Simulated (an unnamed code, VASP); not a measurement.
**Te6Mo3H: VASP beside the unnamed code**

File INCAR:

```
PREC     = Accurate       # precision mode
ENCUT    = 400            # plane-wave cutoff, eV
EDIFF    = 1E-6           # SCF threshold, eV
ISMEAR   = 0              # smearing method
SIGMA    = 0.05           # smearing width, eV
LREAL    = F              # projectors in reciprocal space
LASPH    = T              # aspherical terms in the spheres
NELM     = 120            # most SCF steps
ALGO     = Normal         # electronic algorithm
ISIF     = 2              # what is computed and relaxed
LWAVE    = F              # write WAVECAR
LCHARG   = F              # write CHGCAR
GGA      = PS             # functional
IVDW     = 12             # dispersion correction
NBANDS   = 50             # bands
GGA_COMPAT= F
```

KPOINTS

```
regular mesh
0
Gamma
  9 9 2
```

The input POSCAR:

```
Te6Mo3H
1.0
    3.4334342720      0.0000000000      0.0000000000
   -1.7167171360      2.9734413017      0.0000000000
    0.0000000000      0.0000000000     20.7704294686
Te Mo H
6 3 1
Direct
    0.0000000000      0.0000000000      0.9125759363
    0.3333333333      0.6666666667      0.5917818730
    0.3333333333      0.6666666667      0.2333053354
    0.3333333333      0.6666666667      0.7666946646
    0.3333333333      0.6666666667      0.4082181270
    0.0000000000      0.0000000000      0.0874240637
    0.0000000000      0.0000000000      0.6791511892
    0.0000000000      0.0000000000      0.3208488108
    0.3333333333      0.6666666667      0.0000000000
    0.4476901700      0.3071784183      0.0023436347
```

Input for the unnamed code:

```yaml
crystal:
  lattice:
    - [3.433434272, 0.0, 0.0]
    - [-1.716717136, 2.9734413017, 0.0]
    - [0.0, 0.0, 20.7704294686]
  atoms:
    - { symbol: Te, position: [0.0, 0.0, 0.9125759363] }
    - { symbol: Te, position: [0.3333333333, 0.6666666667, 0.591781873] }
    - { symbol: Te, position: [0.3333333333, 0.6666666667, 0.2333053354] }
    - { symbol: Te, position: [0.3333333333, 0.6666666667, 0.7666946646] }
    - { symbol: Te, position: [0.3333333333, 0.6666666667, 0.408218127] }
    - { symbol: Te, position: [0.0, 0.0, 0.0874240637] }
    - { symbol: Mo, position: [0.0, 0.0, 0.6791511892] }
    - { symbol: Mo, position: [0.0, 0.0, 0.3208488108] }
    - { symbol: Mo, position: [0.3333333333, 0.6666666667, 0.0] }
    - { symbol: H, position: [0.44769017, 0.3071784183, 0.0023436347] }
basis:
  ecutwfc: 420
kpoints:
  mp_grid: { grid: [9, 9, 2] }
hamiltonian:
  xc: pbesol
  pseudopotentials: { kind: paw, paw: { folder: soft_1 } }
  dispersion: d3bj
scf:
  occupations: { method: gaussian, width: 0.05 }
output:
  forces: true
  stress: true
  eigenvalues: true
  write_density: true
  write_potential: true
  elf: true
  volumetric_format: npy
```

Alike in both runs: task single point; functional PBEsol; dispersion D3(BJ); k mesh 9 × 9 × 2; occupations gaussian, width 0.05 eV; no spin polarisation.

|  | VASP | unnamed code |
| --- | --- | --- |
| version | VASP 6.6.1 | unnamed code |
| potentials or method | VASP PAW PBE potentials, release 64 (Te, Mo_sv, H) | scalar-relativistic, plane waves, PAW |
| plane-wave cutoff (eV) | 400 | 420 |
| valence electrons in the cell | 79 | 139 |

|  | VASP | unnamed code | unnamed code less VASP |
| --- | --- | --- | --- |
| gap on the k mesh at the Fermi level (eV) | none | none | - |
| pressure (GPa) | 3.9 | 4.0 | +0.09 |
| traceless stress, the component that is largest in VASP (GPa) | -2.71 | -2.68 | +0.024 |
| rms of the force components (eV/Å) | 1.096 | 1.084 | -0.0114 |

VASP's potentials were made for PBE, not for PBEsol, and the unnamed code warns of the same on its side. Atom by atom the forces differ by 0.019 eV/Å (rms over components). A gap of «none» marks a metal or a gap that the smearing closes. VASP's potentials hold 79 valence electrons a cell and the unnamed code's 139, so a difference there can come from the potentials and not from the codes.

Spin-orbit coupling is off throughout.

Time and hardware:

|  | VASP | unnamed code |
| --- | --- | --- |
| wall time | not given | 18 s |
| run on | 1 core | 4 threads |
| processor | virtual AMD Turin | AMD EPYC 9R45 (Zen 5) |
| launch command | `mpirun -np 1 vasp_std > vasp.out` | `dft run input.yaml --threads 4 --pin off --max-ram 8192MiB --backend cpu --events-out ev --progress --plain --runs-dir out` |

Each time is that of a single run on a host shared with other jobs, which can slow it. A run may also have computed things that aren't shown. The unnamed code was a development build. These times show the scale of the cost.
